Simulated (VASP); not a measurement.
Hf3Cl, 4 atoms in the cell. Symmetry: Fm-3m, No. 225, cubic system. The conventional cell has a = 7.016 Å, b = 7.016 Å, c = 7.016 Å, α = 90.00°, β = 90.00°, γ = 90.00°. Within 4.0 Å of Hf (site symmetry -43m) lie 10 Hf at 3.04 to 3.51 Å and 4 Cl at 3.04 Å. Hf (site symmetry m-3m) has 8 Hf at 3.04 Å and 6 Cl at 3.51 Å within 4.0 Å. Cl (site symmetry m-3m) has 14 Hf at 3.04 to 3.51 Å within 4.0 Å. The cell was generated, and may not be a known phase.

```yaml
Program: VASP 6.6.1
Task: single point
Functional: PBE
Potentials_or_basis: VASP PAW PBE potentials, release 64 (Hf_pv, Cl)
Cutoff: 500 eV
k_mesh: 4 × 4 × 4
Occupations: gaussian, width 0.1 eV
Spin: no spin polarisation
Dipole_correction: no
Further_INCAR_settings: ALGO = Normal; EDIFF = 1e-06; NBANDS = 26
```

Potentials or basis: VASP PAW PBE potentials, release 64 (Hf_pv, Cl).

Launch:

```bash
$ cat potpaw_PBE.64/Hf_pv/POTCAR potpaw_PBE.64/Cl/POTCAR > POTCAR
$ mpirun -np 1 vasp_std > vasp.out
```

Hardware: 1 thread of Intel Xeon 8481C, on a shared host.

Problem. How long does it take, and how much memory?

Solution. It took 16 s on 1 thread of Intel Xeon 8481C, with other jobs on the host, peak memory 0.2 GiB. Counts: scf iterations 14, k points 8.
